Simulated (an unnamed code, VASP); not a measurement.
TaWC2 in VASP and in the unnamed code

Contents of POSCAR:

```
TaWC2
1.0
    1.5506112562      0.8952458261      5.0326704134
   -1.5506112562      0.8952458261      5.0326704134
    0.0000000000     -1.7904916524      5.0326704134
W Ta C
1 1 2
Direct
    0.0000000000      0.0000000000      0.0000000000
    0.5000000000      0.5000000000      0.5000000000
    0.2509330000      0.2509330000      0.2509330000
    0.7490670000      0.7490670000      0.7490670000
```

The input INCAR.step1:

```
SYSTEM = TaWC2
PREC = Accurate
ENCUT = 520
ISMEAR = -1
SIGMA = 0.05
LREAL = .FALSE.
LASPH = .TRUE.
NELM = 60
NBANDS = 24
GGA = PE
ALGO = Normal
EDIFF = 1E-4
LWAVE = .TRUE.
LCHARG = .FALSE.
```

INCAR.step2

```
SYSTEM = TaWC2
PREC = Accurate
ENCUT = 520
EDIFF = 1E-6
ISMEAR = -1
SIGMA = 0.05
LREAL = .FALSE.
LASPH = .TRUE.
NELM = 60
ALGO = Normal
ISIF = 2
LWAVE = .FALSE.
LCHARG = .FALSE.
METAGGA = R2SCAN
LMIXTAU = .TRUE.
NBANDS = 24
ISTART = 1
```

KPOINTS

```
Automatic mesh
0
G
  10 10 10
  0 0 0
```

File input.yaml:

```yaml
crystal:
  lattice:
    - [1.5506112562, 0.8952458261, 5.0326704134]
    - [-1.5506112562, 0.8952458261, 5.0326704134]
    - [0.0, -1.7904916524, 5.0326704134]
  atoms:
    - { symbol: W, position: [0.0, 0.0, 0.0] }
    - { symbol: Ta, position: [0.5, 0.5, 0.5] }
    - { symbol: C, position: [0.250933, 0.250933, 0.250933] }
    - { symbol: C, position: [0.749067, 0.749067, 0.749067] }
hamiltonian:
  xc: r2scan
  pseudopotentials: { kind: paw }
kpoints:
  mp_grid: { grid: [10, 10, 10] }
scf:
  occupations: { method: fermi_dirac, width: 0.05 }
output:
  forces: true
  stress: true
  eigenvalues: true
  write_density: true
  write_potential: true
  elf: true
  volumetric_format: npy
```

Alike in both runs: task single point; functional r2SCAN; k mesh 10 × 10 × 10; occupations fermi-dirac, width 0.05 eV; no spin polarisation.

```csv
,VASP,unnamed code
version,VASP 6.6.1,unnamed code
potentials or method,"VASP PAW PBE potentials, release 64 (W_sv, Ta_pv, C)",unnamed-code PAW
plane-wave cutoff (eV),520,500
valence electrons in the cell,33,35
```

```tsv
	VASP	unnamed code	unnamed code less VASP
gap on the k mesh at the Fermi level (eV)	none	none	-
pressure (GPa)	10.6	8.9	-1.63
traceless stress, the component that is largest in VASP (GPa)	-0.05	-0.10	-0.056
rms of the force components (eV/Å)	0.006	0.003	-0.0034
```

VASP's potentials were made for PBE, not for r2SCAN. Atom by atom the forces differ by 0.003 eV/Å (rms over components). A gap of «none» marks a metal or a gap that the smearing closes. With one functional, cell and mesh, what is left measures potentials, basis and numerics. VASP's potentials hold 33 valence electrons a cell and the unnamed code's 35, so a difference there can come from the potentials and not from the codes.

Neither program's run includes spin-orbit coupling.

Cost of the runs:

- unnamed code: 10 s of wall time on 2 threads of an Arm Neoverse V2, started by `dft run input.yaml --threads 2 --pin off --max-ram 5632MiB --backend cpu --events-out ev --progress --plain --runs-dir out`.

Each run was timed once on a host shared with other jobs, which can slow it. A time includes anything else that the run computed. The unnamed code was a development build.
